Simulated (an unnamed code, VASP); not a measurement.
**Two plane-wave programs on MgSe**

```
Mg Se
1.0
     4.09359    0.00000    0.00000
    -2.04679    3.54515    0.00000
     0.00000    0.00000    6.99316
Mg Se
2 2
Direct
  0.33333 0.66667 0.00391
  0.66667 0.33333 0.50391
  0.33333 0.66667 0.37109
  0.66667 0.33333 0.87109
```

Change from the starting cell: epitaxial_xy strain -3.1%.

Alike in both runs: task single point; functional PBE; k mesh 12 × 12 × 4; occupations fermi-dirac, width 0.02 eV; no spin polarisation.

|  | VASP | unnamed code |
| --- | --- | --- |
| version | VASP 6.6.1 | unnamed code |
| potentials or method | VASP PAW PBE potentials, release 64 (Mg, Se) | plane waves, PAW |
| plane-wave cutoff (eV) | 600 | 420 |
| valence electrons in the cell | 16 | 52 |

```tsv
	VASP	unnamed code	unnamed code less VASP
gap on the k mesh at the Fermi level (eV)	2.69	2.70	+0.007
pressure (GPa)	3.0	3.0	+0.04
traceless stress, the component that is largest in VASP (GPa)	-1.74	-1.73	+0.011
rms of the force components (eV/Å)	0.007	0.007	0.0000
```

Atom by atom the forces differ by 0.000 eV/Å (rms over components). The functional is the same, so the differences come from potentials, cutoffs and numerics. VASP's potentials hold 16 valence electrons a cell and the unnamed code's 52, so a difference there can come from the potentials and not from the codes.

Run times:

- unnamed code: 2.2 s of wall time on 4 threads (processor not recorded), started by `dft run input.yaml --threads 4 --pin off --max-ram 3686MiB --backend cpu --events-out ev --progress --plain --runs-dir out`.

Each time is that of a single run on a host shared with other jobs, which can slow it. A run may also have computed things that aren't shown. The unnamed code was a development build. These times show the scale of the cost.
